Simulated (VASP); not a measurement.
# Ni (Pm-3m) in VASP: a series of runs

The runs below take Ni through single point, with PBEsol.

Everything below comes from runs of VASP 6.6.1. Logs are shortened: lines on timing, memory, paths and dates and some standing lists are left out, and cuts for length are marked.

### 1 The cell of the first run

It takes space group Pm-3m (No. 221, cubic). The conventional cell has a = 2.222 Å, b = 2.222 Å, c = 2.222 Å, α = 90.00°, β = 90.00°, γ = 90.00°. Within 2.9 Å of Ni (site symmetry m-3m) lie 6 Ni at 2.22 Å.

This isn't the form of Ni at room conditions, which is fcc.

### 2 Single point, PBEsol, collinear spin, ferromagnetic start (10.97 Å³/atom)

INCAR

```
SYSTEM = Ni
PREC = Accurate
ENCUT = 520
EDIFF = 1E-6
ISMEAR = -1
SIGMA = 0.05
LREAL = .False.
LASPH = .True.
NELM = 150
ALGO = Normal
ISIF = 2
LWAVE = .False.
LCHARG = .False.
ISPIN = 2
MAGMOM = 0.527 0.527
LORBIT = 11
LMAXMIX = 4
GGA = PS
NBANDS = 21
```

KPOINTS

```
regular mesh
0
Gamma
  13 13 13
  0 0 0
```

POSCAR

```
Ni
1.0
    0.0000000000      2.2222031995      2.2222031995
    2.2222031995      0.0000000000      2.2222031995
    2.2222031995      2.2222031995      0.0000000000
Ni
2
Direct
    0.0000000000      0.0000000000      0.0000000000
    0.5000000000      0.5000000000      0.5000000000
```

Potentials or basis: VASP PAW PBE potentials, release 64 (Ni).

The run is started by

```
> cat potpaw_PBE.64/Ni/POTCAR > POTCAR
> mpirun -np 1 vasp_std > vasp.out
```

OUTCAR:

```text
SYSTEM = Ni
   PREC = Accurate
   ENCUT = 520
   EDIFF = 1E-6
   ISMEAR = -1
   LREAL = .False.
   LASPH = .True.
   NELM = 150
   ISIF = 2
   ISPIN = 2
   LORBIT = 11
   GGA = PS

 ion  position               nearest neighbor table
   1  0.000  0.000  0.000-   2 2.22   2 2.22   2 2.22   2 2.22   2 2.22   2 2.22
   2  0.500  0.500  0.500-   1 2.22   1 2.22   1 2.22   1 2.22   1 2.22   1 2.22

  LATTYP: Found a face centered cubic cell.
 ALAT       =     4.4444063990

  Lattice vectors:

 A1 = (   0.0000000000,   2.2222031995,   2.2222031995)
 A2 = (   2.2222031995,   0.0000000000,   2.2222031995)
 A3 = (   2.2222031995,   2.2222031995,   0.0000000000)

Analysis of symmetry for initial positions (statically):
=====================================================================
 Subroutine PRICEL returns following result:

  LATTYP: Found a simple cubic cell.
 ALAT       =     2.2222031995

  Lattice vectors:

 A1 = (  -2.2222031995,   0.0000000000,   0.0000000000)
 A2 = (   0.0000000000,   0.0000000000,   2.2222031995)
 A3 = (   0.0000000000,   2.2222031995,   0.0000000000)

   2 primitive cells build up your supercell.

 Routine SETGRP: Setting up the symmetry group for a
 face centered cubic supercell.

 Subroutine GETGRP returns: Found 48 space group operations
 (whereof 48 operations were pure point group operations)
 out of a pool of 48 trial point group operations.

The static configuration has the point symmetry O_h .

Analysis of symmetry for dynamics (positions and initial velocities):
=====================================================================
 Subroutine PRICEL returns following result:

  LATTYP: Found a simple cubic cell.
 ALAT       =     2.2222031995

  Lattice vectors:

 A1 = (  -2.2222031995,   0.0000000000,   0.0000000000)
 A2 = (   0.0000000000,   0.0000000000,   2.2222031995)
 A3 = (   0.0000000000,   2.2222031995,   0.0000000000)

   2 primitive cells build up your supercell.

 Routine SETGRP: Setting up the symmetry group for a
 face centered cubic supercell.

 Subroutine GETGRP returns: Found 48 space group operations
 (whereof 48 operations were pure point group operations)
 out of a pool of 48 trial point group operations.

The dynamic configuration has the point symmetry O_h .

Analysis of structural, dynamic, and magnetic symmetry:
=====================================================================
 Subroutine PRICEL returns following result:

  LATTYP: Found a simple cubic cell.
 ALAT       =     2.2222031995

  Lattice vectors:

 A1 = (  -2.2222031995,   0.0000000000,   0.0000000000)
 A2 = (   0.0000000000,   0.0000000000,   2.2222031995)
 A3 = (   0.0000000000,   2.2222031995,   0.0000000000)

   2 primitive cells build up your supercell.

 Routine SETGRP: Setting up the symmetry group for a
 face centered cubic supercell.

 Subroutine GETGRP returns: Found 48 space group operations
 (whereof 48 operations were pure point group operations)
 out of a pool of 48 trial point group operations.

The overall configuration has the point symmetry O_h .

 Subroutine INISYM returns: Found 48 space group operations
 (whereof 48 operations are pure point group operations),
 and found     2 'primitive' translations

----------------------------------------------------------------------------------------

                                     Primitive cell

  volume of cell :      10.9737

  direct lattice vectors                    reciprocal lattice vectors
    -2.222203200  0.000000000  0.000000000    -0.450003852  0.000000000  0.000000000
     0.000000000  0.000000000  2.222203200     0.000000000  0.000000000  0.450003852
     0.000000000  2.222203200  0.000000000     0.000000000  0.450003852  0.000000000

  length of vectors
     2.222203200  2.222203200  2.222203200     0.450003852  0.450003852  0.450003852

  position of ions in fractional coordinates (direct lattice)
     0.000000000  0.000000000  0.000000000

  ion indices of the primitive-cell ions
   primitive index   ion index
                 1           1

----------------------------------------------------------------------------------------

 KPOINTS: regular mesh

Automatic generation of k-mesh.
 Grid dimensions read from file:
 generate k-points for:   13   13   13

 Generating k-lattice:

  Cartesian coordinates                     Fractional coordinates (reciprocal lattice)
    -0.017307840  0.017307840  0.017307840     0.076923077  0.000000000  0.000000000
     0.017307840 -0.017307840  0.017307840     0.000000000  0.076923077  0.000000000
     0.017307840  0.017307840 -0.017307840     0.000000000  0.000000000  0.076923077

  Length of vectors
     0.029978059  0.029978059  0.029978059

  Shift w.r.t. Gamma in fractional coordinates (k-lattice)
     0.000000000  0.000000000  0.000000000

 Subroutine IBZKPT returns following result:
 ===========================================

 Found     84 irreducible k-points:

 Following reciprocal coordinates:
            Coordinates               Weight
  0.000000  0.000000  0.000000      1.000000
  0.076923  0.000000  0.000000      8.000000
  0.153846  0.000000  0.000000      8.000000
  0.230769  0.000000  0.000000      8.000000
  0.307692  0.000000  0.000000      8.000000
  0.384615  0.000000  0.000000      8.000000
[... 16 lines left out ...]
  0.384615  0.153846  0.000000     24.000000
  0.461538  0.153846  0.000000     24.000000
 [... further k-points ...]
   k-points           NKPTS =     84   k-points in BZ     NKDIM =     84   number of bands    NBANDS=     21
   number of dos      NEDOS =    301   number of ions     NIONS =      2
   total plane-waves  NPLWV =  13824
   dimension x,y,z NGX =    24 NGY =   24 NGZ =   24
   dimension x,y,z NGXF=    48 NGYF=   48 NGZF=   48
   ions per type =               2
   NGX,Y,Z   is equivalent  to a cutoff of  12.70, 12.70, 12.70 a.u.
   NGXF,Y,Z  is equivalent  to a cutoff of  25.39, 25.39, 25.39 a.u.
 SYSTEM =  Ni
   PREC   = accura    normal or accurate (medium, high low for compatibility)
   ISTART =      0    job   : 0-new  1-cont  2-samecut
   ICHARG =      2    charge: 1-file 2-atom 10-const
   ISPIN  =      2    spin polarized calculation?
   LNONCOLLINEAR =      F non collinear calculations
   LSORBIT =      F    spin-orbit coupling
   LASPH  =      T    aspherical Exc in radial PAW
   ENCUT  =  520.0 eV  38.22 Ry    6.18 a.u.   5.84  5.84  5.84*2*pi/ulx,y,z
   NELM   =    150;   NELMIN=  2; NELMDL= -5     # of ELM steps
   EDIFF  = 0.1E-05   stopping-criterion for ELM
   LREAL  =      F    real-space projection
   EDIFFG = 0.1E-04   stopping-criterion for IOM
   NSW    =      0    number of steps for IOM
   IBRION =     -1    ionic relax: 0-MD 1-quasi-New 2-CG
   NFREE  =      0    steps in history (QN), initial steepest desc. (CG)
   ISIF   =      2    stress and relaxation
   ISYM   =      2    0-nonsym 1-usesym 2-fastsym
   POTIM  = 0.5000    time-step for ionic-motion
   TEBEG  =    0.0;   TEEND  =   0.0 temperature during run
   PSTRESS=    0.0 pullay stress
   NELECT =      20.0000    total number of electrons
   NUPDOWN=      -1.0000    fix difference up-down
   EMIN   =  10.00;   EMAX   =-10.00  energy-range for DOS
   EFERMI =   0.00;   METHOD = LEGACY
   ISMEAR =    -1;   SIGMA  =   0.05  broadening in eV -4-tet -1-fermi 0-gaus
   EFERMI_NEDOS =   21; number of points for ismear=-14 and -15
   IALGO  =     38    algorithm
   IMIX   =      4    mixing-type and parameters
     AMIX     =   0.40;   BMIX     =  1.00
     AMIX_MAG =   1.60;   BMIX_MAG =  1.00
  volume/ion in A,a.u.               =      10.97        74.05
  Fermi-wavevector in a.u.,A,eV,Ry     =   1.587173  2.999323 34.274703  2.519120
  Thomas-Fermi vector in A             =   2.686372
   LORBIT       =     11    0 simple, 1 ext, 2 COOP (PROOUT), +10 PAW based schemes
   GGA     = PS    functional components
   LHFCALC =     F    Hartree Fock is set to
   AEXX    =    0.0000 exact exchange contribution
   IVDW    =     0    specifies the selected vdW correction
   LEPSILON=     F    determine dielectric tensor
   LRPA    =     F    only Hartree local field effects (RPA)
 spin polarized calculation
  energy-cutoff  :      520.00
  volume of cell :       21.95
 maximum number of plane-waves:       609
   NGX = 11   NGY = 11   NGZ = 11

 number of electron      20.0000024 magnetization       0.9074289

 Free energy of the ion-electron system (eV)
  ---------------------------------------------------
  ext. energy  EPLUGINS =         0.00000000
  ---------------------------------------------------
  free energy    TOTEN  =       -10.66570782 eV

  energy without entropy =      -10.63948257  energy(sigma->0) =      -10.65259519

 E-fermi :   9.1100     XC(G=0): -13.2886

 val. band max:        9.1086305938   @ k =   0.3077   0.0769   0.0000
 cond. band min:       9.1103891749   @ k =  -0.3846   0.3846   0.1538
 fundamental gap:      0.0017585810
 Fermi energy:         9.1100362522

 spin component 1

 k-point     1 :       0.0000    0.0000    0.0000
  band No.  band energies     occupation
      1       0.1654      1.00000
      2       4.8857      1.00000
      3       4.8857      1.00000
      4       5.2484      1.00000
      5       5.2484      1.00000
      6       5.2484      1.00000
[... 13 lines left out ...]
     20      30.1969      0.00000
     21      30.1969      0.00000

 k-point     2 :       0.0769    0.0000    0.0000
  band No.  band energies     occupation
      1       0.3111      1.00000
      2       4.9330      1.00000
      3       4.9330      1.00000
      4       5.2391      1.00000
      5       5.3076      1.00000
      6       5.3076      1.00000
[... 13 lines left out ...]
     20      29.4517      0.00000
     21      29.8281      0.00000

 k-point     3 :       0.1538    0.0000    0.0000
  band No.  band energies     occupation
      1       0.7418      1.00000
      2       5.0741      1.00000
      3       5.0741      1.00000
      4       5.2165      1.00000
      5       5.4801      1.00000
      6       5.4801      1.00000
[... 13 lines left out ...]
     20      28.9854      0.00000
     21      30.9804      0.00000
[... 457 lines left out ...]
 k-point    23 :       0.3846    0.1538    0.0000
  band No.  band energies     occupation
      1       3.0568      1.00000
      2       4.8787      1.00000
      3       5.5359      1.00000
      4       6.1068      1.00000
      5       6.4119      1.00000
      6       6.6384      1.00000
[... 13 lines left out ...]
     20      35.4972      0.00000
     21      37.6709      0.00000

 k-point    24 :       0.4615    0.1538    0.0000
  band No.  band energies     occupation
      1       3.9963      1.00000
      2       4.8894      1.00000
      3       5.8731      1.00000
      4       6.3714      1.00000
      5       6.4074      1.00000
      6       6.9971      1.00000
[... 13 lines left out ...]
     20      37.5784      0.00000
     21      37.8605      0.00000

 [... further k-points ...]

 spin component 2

 k-point     1 :       0.0000    0.0000    0.0000
  band No.  band energies     occupation
      1       0.2079      1.00000
      2       5.2307      1.00000
      3       5.2307      1.00000
      4       5.6687      1.00000
      5       5.6687      1.00000
      6       5.6687      1.00000
[... 13 lines left out ...]
     20      30.2778      0.00000
     21      30.2778      0.00000

 k-point     2 :       0.0769    0.0000    0.0000
  band No.  band energies     occupation
      1       0.3537      1.00000
      2       5.2783      1.00000
      3       5.2783      1.00000
      4       5.6556      1.00000
      5       5.7296      1.00000
      6       5.7296      1.00000
[... 13 lines left out ...]
     20      29.5407      0.00000
     21      29.9075      0.00000

 k-point     3 :       0.1538    0.0000    0.0000
  band No.  band energies     occupation
      1       0.7849      1.00000
      2       5.4204      1.00000
      3       5.4204      1.00000
      4       5.6219      1.00000
      5       5.9074      1.00000
      6       5.9074      1.00000
[... 13 lines left out ...]
     20      29.0635      0.00000
     21      31.0844      0.00000
[... 457 lines left out ...]
 k-point    23 :       0.3846    0.1538    0.0000
  band No.  band energies     occupation
      1       3.1249      1.00000
      2       5.2354      1.00000
      3       5.8934      1.00000
      4       6.4435      1.00000
      5       6.8410      1.00000
      6       7.0949      1.00000
[... 13 lines left out ...]
     20      35.5938      0.00000
     21      37.7420      0.00000

 k-point    24 :       0.4615    0.1538    0.0000
  band No.  band energies     occupation
      1       4.1019      1.00000
      2       5.2031      1.00000
      3       6.2359      1.00000
      4       6.7228      1.00000
      5       6.7850      1.00000
      6       7.4516      1.00000
[... 13 lines left out ...]
     20      37.6667      0.00000
     21      37.9428      0.00000

 [... further k-points ...]

------------------------ aborting loop because EDIFF is reached ----------------------------------------

  FORCE on cell =-STRESS in cart. coord.  units (eV):
  Direction    XX          YY          ZZ          XY          YZ          ZX
  --------------------------------------------------------------------------------------
  -------------------------------------------------------------------------------------
  Total        2.4704259      2.4704259      2.4704259     -0.0000000      0.0000000      0.0000000
  in kB      180.3437567    180.3437567    180.3437567     -0.0000000      0.0000000      0.0000000
  external PRESSURE =     180.3437567 kB  Pullay stress =       0.0000000 kB

 VOLUME and BASIS-vectors are now :
 -----------------------------------------------------------------------------
  energy-cutoff  :      520.00
  volume of cell :       21.95
      direct lattice vectors                 reciprocal lattice vectors
     0.000000000  2.222203200  2.222203200    -0.225001926  0.225001926  0.225001926
     2.222203200  0.000000000  2.222203200     0.225001926 -0.225001926  0.225001926
     2.222203200  2.222203200  0.000000000     0.225001926  0.225001926 -0.225001926

 POSITION                                       TOTAL-FORCE (eV/Angst)
 -----------------------------------------------------------------------------------
      0.00000      0.00000      0.00000         0.000000     -0.000000     -0.000000
      2.22220      2.22220      2.22220        -0.000000      0.000000      0.000000
 -----------------------------------------------------------------------------------
    total drift:                                0.000000     -0.000000      0.000000

  FREE ENERGIE OF THE ION-ELECTRON SYSTEM (eV)
  ---------------------------------------------------
  free  energy   TOTEN  =       -10.6657078165 eV

  energy  without entropy=      -10.6394825733  energy(sigma->0) =      -10.65259519

 total charge

# of ion       s       p       d       tot
------------------------------------------
    1        0.569   0.494   8.423   9.486
    2        0.569   0.494   8.423   9.486
--------------------------------------------------
tot          1.138   0.988  16.845  18.972

 magnetization (x)

# of ion       s       p       d       tot
------------------------------------------
    1        0.002   0.001   0.449   0.452
    2        0.002   0.001   0.449   0.452
--------------------------------------------------
tot          0.004   0.002   0.898   0.904
```

Wall time 29 s (1 thread of Intel Xeon 6975P-C (Granite Rapids), shared host); peak memory 0.18 GiB.

Results:

```
Free energy                                           : -10.6657 eV
Pressure                                              : 18.0 GPa
Net moment                                            : 0.91 μB per cell
Site moments                                          : Ni +0.45 μB
Valence electrons inside the program's atomic spheres : Ni 9.49
```

Levels at points of the mesh, in eV from the Fermi level:
Spin up:
```csv
k point,band 7,band 8,band 9,band 10,band 11,band 12,band 13,band 14
"(0.00, 0.00, 0.00)",-0.25,-0.25,-0.25,0.72,0.72,13.05,13.05,13.05
```
Spin down:
```
           k point  band 5  band 6  band 7  band 8  band 9  band 10  band 11  band 12  band 13  band 14
(0.00, 0.00, 0.00)   -3.44   -3.44    0.31    0.31    0.31     1.17     1.17    13.15    13.15    13.15
```

Caveat: the cell stands under pressure; the PAW data sets were made with another functional, which shifts forces and pressure a little.

### 3 Single point, PBEsol, collinear spin, ferromagnetic start (11.45 Å³/atom)

This run uses another cell than the first one, of 11.45 Å³/atom.

INCAR

```
  PREC = Accurate
  ENCUT = 520
  EDIFF = 1E-6
  ISMEAR = -1
  SIGMA = 0.05
  LREAL = F
  LASPH = T
  NELM = 150
  ALGO = Normal
  ISIF = 2
  LWAVE = F
  LCHARG = T
  ISPIN = 2
  MAGMOM = 0.527 0.527
  LORBIT = 11
  LMAXMIX = 4
  GGA = PS
  LELF = T
  LVHAR = T
  NBANDS = 21
```

KPOINTS

```
Automatic mesh
0
Gamma
  13 13 13
```

POSCAR

```
Ni
1.0
    0.0000000000      2.2539532491      2.2539532491
    2.2539532491      0.0000000000      2.2539532491
    2.2539532491      2.2539532491      0.0000000000
Ni
2
Direct
    0.0000000000      0.0000000000      0.0000000000
    0.5000000000      0.5000000000      0.5000000000
```

Potentials or basis: VASP PAW PBE potentials, release 64 (Ni).

The run is started by

```
> cat potpaw_PBE.64/Ni/POTCAR > POTCAR
> mpirun -np 1 vasp_std > vasp.out
```

It took 30 s on 1 thread of Intel Xeon 6975P-C (Granite Rapids), shared host; peak memory 0.18 GiB.

The run converged. Its results:

```
Free energy                                           : -10.7432 eV
Pressure                                              : 8.3 GPa
Net moment                                            : 0.96 μB per cell
Site moments                                          : Ni +0.48 μB
Valence electrons inside the program's atomic spheres : Ni 9.41
```

Levels at points of the mesh, in eV from the Fermi level:
Spin up:
```tsv
k point	band 6	band 7	band 8	band 9	band 10	band 11	band 12	band 13	band 14	band 15
(0.00, 0.00, 0.00)	-3.66	-0.28	-0.28	-0.28	0.63	0.63	12.61	12.61	12.61	14.11
```
Spin down:
| k point | band 6 | band 7 | band 8 | band 9 | band 10 | band 11 | band 12 | band 13 |
| --- | --- | --- | --- | --- | --- | --- | --- | --- |
| (0.00, 0.00, 0.00) | -3.22 | 0.30 | 0.30 | 0.30 | 1.11 | 1.11 | 12.70 | 12.70 |

Caveat: the cell stands under pressure; the PAW data sets were made with another functional, which shifts forces and pressure a little.

(Part 1 of 2 ends here.)
